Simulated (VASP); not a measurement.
Set up this calculation in VASP 6.6.1, as the native input.

```
Task                   : relaxation of cell and atoms
Functional             : PBE
Potentials or basis    : VASP PAW PBE potentials, release 64 (Ti_sv, S)
Cutoff                 : 500 eV
k mesh                 : 18 × 18 × 8
Occupations            : gaussian, width 0.1 eV
Spin                   : no spin polarisation
Dipole correction      : no
Further INCAR settings : ALGO = Normal; EDIFF = 1e-07; IBRION = 2; EDIFFG = -0.01; NSW = 100; ISIF = 3
```

The structure of TiS2 lies in POSCAR:

```
TiS2
1.0
    3.4120005726      0.0000000000      0.0000000000
   -1.7060002863      2.9548791736      0.0000000000
    0.0000000000      0.0000000000      5.6950000000
Ti S
1 2
Direct
    0.0000000000      0.0000000000      0.0000000000
    0.3333333333      0.6666666667      0.2500000000
    0.6666666667      0.3333333333      0.7500000000
```

The input as run:

INCAR

```
SYSTEM = TiS2
ALGO = Normal
EDIFF = 1E-7
EDIFFG = -0.01
ENCUT = 500
GGA = PE
GGA_COMPAT = .False.
IBRION = 2
ISIF = 3
ISMEAR = 0
LASPH = .True.
LCHARG = .False.
LREAL = .False.
LWAVE = .False.
NELM = 120
NELMIN = 4
NSW = 100
PREC = Accurate
SIGMA = 0.1
```

KPOINTS

```
k-points
0
Gamma
  18 18 8
  0 0 0
```

Potentials or basis: VASP PAW PBE potentials, release 64 (Ti_sv, S).

The run is started by

```bash
$ cat potpaw_PBE.64/Ti_sv/POTCAR potpaw_PBE.64/S/POTCAR > POTCAR
$ mpirun -np 1 vasp_std > vasp.out
```

Results of the run:

```yaml
Relaxed_volume: 21.06 Å³/atom
Relaxed_cell: a = 3.413 Å, b = 3.413 Å, c = 6.262 Å, α = 90.00°, β = 90.00°, γ = 120.00°
Space_group_after_relaxing_to_0.1_Å: P-3m1 (No. 164)
Energy_gained_by_relaxing: 10.1 meV/atom
Ionic_steps: 17
Pressure_after_relaxing: 0.1 GPa
Band_gap_on_the_k_mesh: zero (bands 12 and 13 overlap by 0.05 eV)
```

Caveat: this functional lacks dispersion, which binds layers or chains, so the pressure and a relaxed spacing across them are unreliable.

It took 39 min on 1 thread of Oxide Virtual Turin-like Processor, with other jobs on the host, peak memory 0.34 GiB.
